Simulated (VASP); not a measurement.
Wanted: the native input for a VASP 6.6.1 run.

```yaml
Task: single point
Functional: PBE
Potentials_or_basis: VASP PAW PBE potentials, release 64 (Cd, Te)
Cutoff: 520 eV
k_mesh: 6 × 4 × 1
Occupations: fermi-dirac, width 0.02 eV
Spin: no spin polarisation
Dipole_correction: no
Further_INCAR_settings: ALGO = Normal; EDIFF = 1e-06; NBANDS = 36
```

The structure of CdTe (CdTe (110), 3 layers) lies in POSCAR:

```
CdTe
1.0
    4.6780529383      0.0000000000      0.0000000000
    0.0000000000      6.6157659109      0.0000000000
    0.0000000000      0.0000000000     20.6781000000
Cd Te
3 3
Direct
    0.2500000000      0.0847967788      0.4110102553
    0.7500000000      0.6696327061      0.4999966592
    0.2500000000      0.0848050016      0.5889874455
    0.7500000000      0.8759841736      0.3781483870
    0.2500000000      0.4087919991      0.5000028109
    0.7500000000      0.8759893408      0.6218544422
```

These files were run (other wordings do the same):

INCAR

```
SYSTEM = CdTe
PREC     = Accurate       ! precision mode
ENCUT    = 520            ! plane-wave cutoff, eV
EDIFF    = 1E-6           ! SCF threshold, eV
ISMEAR   = -1             ! smearing method
SIGMA    = 0.02           ! smearing width, eV
LREAL    = .FALSE.        ! projectors in reciprocal space
LASPH    = .TRUE.         ! aspherical terms in the spheres
NELM     = 60             ! most SCF steps
ALGO     = Normal         ! electronic algorithm
ISIF     = 2              ! what is computed and relaxed
LWAVE    = .FALSE.        ! write WAVECAR
LCHARG   = .FALSE.        ! write CHGCAR
GGA      = PE             ! functional
NBANDS   = 36             ! bands
```

KPOINTS

```
Automatic mesh
0
G
  6 4 1
  0 0 0
```

Potentials or basis: VASP PAW PBE potentials, release 64 (Cd, Te).

Launch:

```console
$ cat potpaw_PBE.64/Cd/POTCAR potpaw_PBE.64/Te/POTCAR > POTCAR
$ mpirun -np 1 vasp_std > vasp.out
```

Results of the run:

- Largest force: 0.031 eV/Å
- Band gap on the k mesh: 1.47 eV, direct

Caveat: spin-orbit coupling is left out, which moves the levels of the heavy elements.

Run time: 6.8 min on 1 thread of Intel Xeon 6975P-C, with other jobs on the host, peak memory 0.72 GiB.
